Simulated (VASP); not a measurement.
# InRu3 (I4/mmm) in VASP: single point with PBEsol

Aim: the single point of InRu3 with PBEsol.

All numbers are computed with VASP 6.6.1; they aren't measurements. Logs are shortened: lines on timing, memory, paths and dates and some standing lists are left out, and cuts for length are marked.

## 1. The cell of the first run

Symmetry: I4/mmm, No. 139, tetragonal system. The conventional cell has a = 3.775 Å, b = 3.775 Å, c = 7.319 Å, α = 90.00°, β = 90.00°, γ = 90.00°. In (site symmetry 4/mmm) has 12 Ru at 2.63 to 2.67 Å within 3.5 Å. Ru (site symmetry -4m2) has 4 In at 2.63 Å and 8 Ru at 2.63 to 2.67 Å within 3.5 Å. Ru (site symmetry 4/mmm) has 8 Ru at 2.63 Å and 4 In at 2.67 Å within 3.5 Å.

## 2. Single point, PBEsol (Sc replaced by In, lengths x 0.972, strained)

Contents of INCAR:

```
ALGO = Normal
EDIFF = 1E-6
ENCUT = 500
GGA = PS
GGA_COMPAT = F
ISIF = 2
ISMEAR = 0
LASPH = T
LCHARG = F
LREAL = F
LWAVE = F
NBANDS = 36
NELM = 120
PREC = Accurate
SIGMA = 0.1
```

Contents of KPOINTS:

```
k-points
0
Gamma
  6 6 6
```

Contents of POSCAR:

```
InRu3
1.0
   -1.8872666391      1.8872666391      3.6597009956
    1.8872666391     -1.8872666391      3.6597009956
    1.8872666391      1.8872666391     -3.6597009956
In Ru
1 3
Direct
    0.0000000000      0.0000000000      0.0000000000
    0.7500000000      0.2500000000      0.5000000000
    0.2500000000      0.7500000000      0.5000000000
    0.5000000000      0.5000000000      0.0000000000
```

Potentials or basis: VASP PAW PBE potentials, release 64 (In_d, Ru_pv).

Started as:

```bash
$ cat potpaw_PBE.64/In_d/POTCAR potpaw_PBE.64/Ru_pv/POTCAR > POTCAR
$ mpirun -np 1 vasp_std > vasp.out
```

OUTCAR:

```text
EDIFF = 1E-6
   ENCUT = 500
   GGA = PS
   ISIF = 2
   ISMEAR = 0
   LASPH = T
   LREAL = F
   NELM = 120
   PREC = Accurate

 ion  position               nearest neighbor table
   1  0.000  0.000  0.000-   2 2.63   3 2.63   2 2.63   3 2.63   2 2.63   3 2.63   2 2.63   3 2.63
                             4 2.67   4 2.67   4 2.67   4 2.67   4 3.66   4 3.66
   2  0.750  0.250  0.500-   4 2.63   1 2.63   1 2.63   4 2.63   1 2.63   4 2.63   4 2.63   1 2.63
                             3 2.67   3 2.67   3 2.67   3 2.67
   3  0.250  0.750  0.500-   1 2.63   4 2.63   1 2.63   4 2.63   1 2.63   4 2.63   1 2.63   4 2.63
                             2 2.67   2 2.67   2 2.67   2 2.67
   4  0.500  0.500  0.000-   3 2.63   2 2.63   2 2.63   3 2.63   2 2.63   3 2.63   3 2.63   2 2.63
                             1 2.67   1 2.67   1 2.67   1 2.67   1 3.66   1 3.66

  LATTYP: Found a body centered tetragonal cell.
 ALAT       =     3.7745332782
 C/A-ratio  =     1.9391541819

  Lattice vectors:

 A1 = (  -1.8872666391,   1.8872666391,   3.6597009956)
 A2 = (   1.8872666391,  -1.8872666391,   3.6597009956)
 A3 = (   1.8872666391,   1.8872666391,  -3.6597009956)

Analysis of symmetry for initial positions (statically):
=====================================================================
 Subroutine PRICEL returns:
 Original cell was already a primitive cell.

 Routine SETGRP: Setting up the symmetry group for a
 body centered tetragonal supercell.

 Subroutine GETGRP returns: Found 16 space group operations
 (whereof 16 operations were pure point group operations)
 out of a pool of 16 trial point group operations.

The static configuration has the point symmetry D_4h.

Analysis of symmetry for dynamics (positions and initial velocities):
=====================================================================
 Subroutine PRICEL returns:
 Original cell was already a primitive cell.

 Routine SETGRP: Setting up the symmetry group for a
 body centered tetragonal supercell.

 Subroutine GETGRP returns: Found 16 space group operations
 (whereof 16 operations were pure point group operations)
 out of a pool of 16 trial point group operations.

The dynamic configuration has the point symmetry D_4h.

 Subroutine INISYM returns: Found 16 space group operations
 (whereof 16 operations are pure point group operations),
 and found     1 'primitive' translations

----------------------------------------------------------------------------------------

                                     Primitive cell

  volume of cell :      52.1401

  direct lattice vectors                    reciprocal lattice vectors
    -1.887266639  1.887266639  3.659700996     0.000000000  0.264933417  0.136623183
     1.887266639 -1.887266639  3.659700996     0.264933417  0.000000000  0.136623183
     1.887266639  1.887266639 -3.659700996     0.264933417  0.264933417  0.000000000

  length of vectors
     4.529565334  4.529565334  4.529565334     0.298086581  0.298086581  0.374672432

  position of ions in fractional coordinates (direct lattice)
     0.000000000  0.000000000  0.000000000
     0.750000000  0.250000000  0.500000000
     0.250000000  0.750000000  0.500000000
     0.500000000  0.500000000  0.000000000

  ion indices of the primitive-cell ions
   primitive index   ion index
                 1           1
                 2           2
                 3           3
                 4           4

----------------------------------------------------------------------------------------

 KPOINTS: k-points

Automatic generation of k-mesh.
 Grid dimensions read from file:
 generate k-points for:    6    6    6

 Generating k-lattice:

  Cartesian coordinates                     Fractional coordinates (reciprocal lattice)
     0.000000000  0.044155570  0.022770531     0.166666667  0.000000000 -0.000000000
     0.044155570  0.000000000  0.022770531     0.000000000  0.166666667 -0.000000000
     0.044155570  0.044155570  0.000000000     0.000000000  0.000000000  0.166666667

  Length of vectors
     0.049681097  0.049681097  0.062445405

  Shift w.r.t. Gamma in fractional coordinates (k-lattice)
     0.000000000  0.000000000  0.000000000

 Subroutine IBZKPT returns following result:
 ===========================================

 Found     30 irreducible k-points:

 Following reciprocal coordinates:
            Coordinates               Weight
  0.000000  0.000000  0.000000      1.000000
  0.166667 -0.000000  0.000000      8.000000
  0.333333  0.000000 -0.000000      8.000000
  0.500000 -0.000000  0.000000      4.000000
  0.166667  0.166667  0.000000      8.000000
  0.333333  0.166667  0.000000     16.000000
[... 16 lines left out ...]
 -0.333333 -0.333333  0.166667      8.000000
 -0.166667 -0.333333  0.166667      8.000000
 [... further k-points ...]
   k-points           NKPTS =     30   k-points in BZ     NKDIM =     30   number of bands    NBANDS=     36
   number of dos      NEDOS =    301   number of ions     NIONS =      4
   total plane-waves  NPLWV =  46656
   dimension x,y,z NGX =    36 NGY =   36 NGZ =   36
   dimension x,y,z NGXF=    72 NGYF=   72 NGZF=   72
   ions per type =               1   3
   NGX,Y,Z   is equivalent  to a cutoff of  13.21, 13.21, 13.21 a.u.
   NGXF,Y,Z  is equivalent  to a cutoff of  26.43, 26.43, 26.43 a.u.
 SYSTEM =  unknown system
   PREC   = accura    normal or accurate (medium, high low for compatibility)
   ISTART =      0    job   : 0-new  1-cont  2-samecut
   ICHARG =      2    charge: 1-file 2-atom 10-const
   ISPIN  =      1    spin polarized calculation?
   LNONCOLLINEAR =      F non collinear calculations
   LSORBIT =      F    spin-orbit coupling
   LASPH  =      T    aspherical Exc in radial PAW
   ENCUT  =  500.0 eV  36.75 Ry    6.06 a.u.   8.26  8.26  8.26*2*pi/ulx,y,z
   NELM   =    120;   NELMIN=  2; NELMDL= -5     # of ELM steps
   EDIFF  = 0.1E-05   stopping-criterion for ELM
   LREAL  =      F    real-space projection
   EDIFFG = 0.1E-04   stopping-criterion for IOM
   NSW    =      0    number of steps for IOM
   IBRION =     -1    ionic relax: 0-MD 1-quasi-New 2-CG
   NFREE  =      0    steps in history (QN), initial steepest desc. (CG)
   ISIF   =      2    stress and relaxation
   ISYM   =      2    0-nonsym 1-usesym 2-fastsym
   POTIM  = 0.5000    time-step for ionic-motion
   TEBEG  =    0.0;   TEEND  =   0.0 temperature during run
   PSTRESS=    0.0 pullay stress
   NELECT =      55.0000    total number of electrons
   NUPDOWN=      -1.0000    fix difference up-down
   EMIN   =  10.00;   EMAX   =-10.00  energy-range for DOS
   EFERMI =   0.00;   METHOD = LEGACY
   ISMEAR =     0;   SIGMA  =   0.10  broadening in eV -4-tet -1-fermi 0-gaus
   EFERMI_NEDOS =   21; number of points for ismear=-14 and -15
   IALGO  =     38    algorithm
   IMIX   =      4    mixing-type and parameters
     AMIX     =   0.40;   BMIX     =  1.00
     AMIX_MAG =   1.60;   BMIX_MAG =  1.00
  volume/ion in A,a.u.               =      13.04        87.96
  Fermi-wavevector in a.u.,A,eV,Ry     =   1.666499  3.149226 37.786351  2.777218
  Thomas-Fermi vector in A             =   2.752684
   LORBIT       =      0    0 simple, 1 ext, 2 COOP (PROOUT), +10 PAW based schemes
   GGA     = PS    functional components
   LHFCALC =     F    Hartree Fock is set to
   AEXX    =    0.0000 exact exchange contribution
   IVDW    =     0    specifies the selected vdW correction
   LEPSILON=     F    determine dielectric tensor
   LRPA    =     F    only Hartree local field effects (RPA)
 non-spin polarized calculation
 Gauss-broadening in eV      SIGMA  =   0.10
  energy-cutoff  :      500.00
  volume of cell :       52.14
 maximum number of plane-waves:      1340
 NGX is ok and might be reduce to    36

 number of electron      54.9999997 magnetization

 Free energy of the ion-electron system (eV)
  ---------------------------------------------------
  ext. energy  EPLUGINS =         0.00000000
  ---------------------------------------------------
  free energy    TOTEN  =       -31.45041896 eV

  energy without entropy =      -31.41538341  energy(sigma->0) =      -31.43290118

 E-fermi :  14.2860     XC(G=0): -14.4186

 val. band max:       14.2821060704   @ k =   0.1667   0.1667   0.0000
 cond. band min:      14.2982049604   @ k =   0.3333   0.3333   0.0000
 fundamental gap:      0.0160988900
 Fermi energy:        14.2860427727

 k-point     1 :       0.0000    0.0000    0.0000
  band No.  band energies     occupation
      1     -28.7779      2.00000
      2     -28.5070      2.00000
      3     -28.5070      2.00000
      4     -28.4930      2.00000
      5     -28.4930      2.00000
      6     -28.1726      2.00000
[... 28 lines left out ...]
     35      23.5365      0.00000
     36      23.5365      0.00000

 k-point     2 :       0.1667   -0.0000    0.0000
  band No.  band energies     occupation
      1     -28.7710      2.00000
      2     -28.5667      2.00000
      3     -28.5528      2.00000
      4     -28.4171      2.00000
      5     -28.4150      2.00000
      6     -28.1373      2.00000
[... 28 lines left out ...]
     35      23.1136      0.00000
     36      24.4571      0.00000

 k-point     3 :       0.3333    0.0000   -0.0000
  band No.  band energies     occupation
      1     -28.7375      2.00000
      2     -28.6140      2.00000
      3     -28.5785      2.00000
      4     -28.3125      2.00000
      5     -28.3005      2.00000
      6     -28.1406      2.00000
[... 28 lines left out ...]
     35      23.2442      0.00000
     36      24.9680      0.00000
[... 742 lines left out ...]
 k-point    23 :      -0.3333   -0.3333    0.1667
  band No.  band energies     occupation
      1     -28.7293      2.00000
      2     -28.6391      2.00000
      3     -28.6301      2.00000
      4     -28.2726      2.00000
      5     -28.2376      2.00000
      6     -28.1732      2.00000
[... 28 lines left out ...]
     35      24.9219      0.00000
     36      25.3972      0.00000

 k-point    24 :      -0.1667   -0.3333    0.1667
  band No.  band energies     occupation
      1     -28.6809      2.00000
      2     -28.6632      2.00000
      3     -28.6577      2.00000
      4     -28.2928      2.00000
      5     -28.2871      2.00000
      6     -28.1359      2.00000
[... 28 lines left out ...]
     35      24.2902      0.00000
     36      25.5990      0.00000

 [... further k-points ...]

------------------------ aborting loop because EDIFF is reached ----------------------------------------

  FORCE on cell =-STRESS in cart. coord.  units (eV):
  Direction    XX          YY          ZZ          XY          YZ          ZX
  --------------------------------------------------------------------------------------
  -------------------------------------------------------------------------------------
  Total       12.5243851     12.5243851     16.0759131      0.0000000     -0.0000000      0.0000000
  in kB      384.8529978    384.8529978    493.9853957      0.0000000     -0.0000000      0.0000000
  external PRESSURE =     421.2304638 kB  Pullay stress =       0.0000000 kB

 VOLUME and BASIS-vectors are now :
 -----------------------------------------------------------------------------
  energy-cutoff  :      500.00
  volume of cell :       52.14
      direct lattice vectors                 reciprocal lattice vectors
    -1.887266639  1.887266639  3.659700996     0.000000000  0.264933417  0.136623183
     1.887266639 -1.887266639  3.659700996     0.264933417  0.000000000  0.136623183
     1.887266639  1.887266639 -3.659700996     0.264933417  0.264933417  0.000000000

 POSITION                                       TOTAL-FORCE (eV/Angst)
 -----------------------------------------------------------------------------------
      0.00000      0.00000      0.00000        -0.000000      0.000000     -0.000000
      0.00000      1.88727      1.82985         0.000000      0.000000      0.000000
      1.88727      0.00000      1.82985        -0.000000     -0.000000     -0.000000
      0.00000      0.00000      3.65970        -0.000000      0.000000     -0.000000
 -----------------------------------------------------------------------------------
    total drift:                               -0.000000      0.000000      0.000000

  FREE ENERGIE OF THE ION-ELECTRON SYSTEM (eV)
  ---------------------------------------------------
  free  energy   TOTEN  =       -31.4504189564 eV

  energy  without entropy=      -31.4153834132  energy(sigma->0) =      -31.43290118
```

It took 1.8 min on 1 thread of Intel Xeon (Emerald Rapids), shared host; peak memory 0.22 GiB.

What came out:

```
Free energy            : -31.4504 eV
Pressure               : 42.1 GPa
Band gap on the k mesh : zero (an odd number of electrons rules out a gap without spin polarisation)
```

Stress tensor (GPa, compression positive):
```
38.49  0.00  0.00
 0.00 38.49  0.00
 0.00  0.00 49.40
```

Levels at points of the mesh, in eV from the Fermi level:
```tsv
k point	band 24	band 25	band 26	band 27	band 28	band 29	band 30	band 31
(0.00, 0.00, 0.00)	-0.69	-0.35	-0.04	0.80	0.80	1.04	2.09	2.52
(0.50, 0.00, 0.00)	-1.73	-1.66	-0.81	-0.75	-0.64	-0.54	1.34	1.87
(0.50, 0.50, 0.00)	-1.86	-1.12	-0.99	-0.25	-0.23	0.21	1.01	1.28
(0.50, 0.50, 0.50)	-1.07	-1.07	0.06	0.86	1.37	1.37	1.58	1.58
```

Caveat: the cell differs from its parent crystal (Sc replaced by In, lengths x 0.972, strained); the stress differs along the axes, from 38 to 49 GPa; the PAW data sets were made with another functional, which shifts forces and pressure a little; spin-orbit coupling is left out, which moves the levels of the heavy elements.
